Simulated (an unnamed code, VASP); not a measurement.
One calculation of Pd, two programs

The input POSCAR:

```
Pd
1.0
    0.0000000000      2.8673669647      2.8673669647
    2.8673669647      0.0000000000      2.8673669647
    2.8673669647      2.8673669647      0.0000000000
Pd
2
Direct
    0.1250000000      0.1250000000      0.1250000000
    0.8750000000      0.8750000000      0.8750000000
```

The input INCAR.step1:

```
SYSTEM = Pd
PREC = Accurate ; ENCUT = 520
ISMEAR = -1 ; SIGMA = 0.05
LREAL = .False. ; LASPH = .True.
NELM = 150 ; ISPIN = 2
MAGMOM = -0.52 -0.52 ; LMAXMIX = 4
NBANDS = 21 ; GGA = PE
ALGO = Normal ; EDIFF = 1E-4
LWAVE = .True. ; LCHARG = .False.
```

Contents of INCAR.step2:

```
SYSTEM = Pd
PREC = Accurate ; ENCUT = 520
EDIFF = 1E-6 ; ISMEAR = -1
SIGMA = 0.05 ; LREAL = .False.
LASPH = .True. ; NELM = 150
ALGO = Normal ; ISIF = 2
LWAVE = .False. ; LCHARG = .True.
ISPIN = 2 ; MAGMOM = -0.52 -0.52
LORBIT = 11 ; LMAXMIX = 4
METAGGA = R2SCAN ; LMIXTAU = .True.
LELF = .True. ; LVHAR = .True.
NBANDS = 21 ; ISTART = 1
```

The input KPOINTS:

```
Automatic mesh
0
Gamma
  11 11 11
  0 0 0
```

Input for the unnamed code:

```yaml
crystal:
  lattice:
    - [0.0, 2.8673669647, 2.8673669647]
    - [2.8673669647, 0.0, 2.8673669647]
    - [2.8673669647, 2.8673669647, 0.0]
  atoms:
    - { symbol: Pd, position: [0.125, 0.125, 0.125], spin: -0.52 }
    - { symbol: Pd, position: [0.875, 0.875, 0.875], spin: -0.52 }
hamiltonian:
  xc: r2scan
  pseudopotentials:
    kind: paw
    paw:
      Pd: "pseudopotentials/Pd.paw"
basis:
  ecutwfc: 500
  fft_grid_basis: typed
kpoints:
  mp_grid: { grid: [11, 11, 11], shift: [0, 0, 0] }
magnetization:
  spin_polarized: true
scf:
  occupations: { method: fermi_dirac, width: 0.05 }
  lower_state_search: "off"
output:
  stress: true
```

Alike in both runs: task single point; functional r2SCAN; k mesh 11 × 11 × 11; occupations fermi-dirac, width 0.05 eV; collinear spin.

```csv
,VASP,unnamed code
version,VASP 6.6.1,unnamed code
potentials or method,"VASP PAW PBE potentials, release 64 (Pd)","plane waves (500 eV) with PAW, scalar-relativistic"
plane-wave cutoff (eV),520,500
valence electrons in the cell,20,36
```

VASP gave:

* pressure (GPa): 0.0
* net moment per atom (μB): 0.52
* size of the moment on the site where the two differ most (μB): 0.51

Question: What did the unnamed code give for the same quantities?

Answer: Pressure (GPa): 0.1; net moment per atom (μB): 0.51; size of the moment on the site where the two differ most (μB): 0.51.

VASP's potentials were made for PBE, not for r2SCAN. Site moments also hang on the region over which each program counts them. The functional is the same, so the differences come from potentials, cutoffs and numerics. VASP's potentials hold 20 valence electrons a cell and the unnamed code's 36, so a difference there can come from the potentials and not from the codes. The unnamed code's warnings: stability check not made.

Run times:

|  | unnamed code | VASP |
| --- | --- | --- |
| wall time | 32 s | not given |
| run on | 1 thread | 1 core |
| processor | Intel Xeon Platinum 8259CL (Skylake/Cascade Lake) | virtual AMD Turin |
| launch command | `dft run input.yaml --threads 1 --pin off --max-ram 3584MiB --backend cpu --events-out ev --progress --plain --runs-dir out` | `mpirun -np 1 vasp_std > vasp.out` |

Each run was timed once on a host shared with other jobs, which can slow it. A run may also have computed things that aren't shown. The unnamed code was a development build. These times show the scale of the cost.
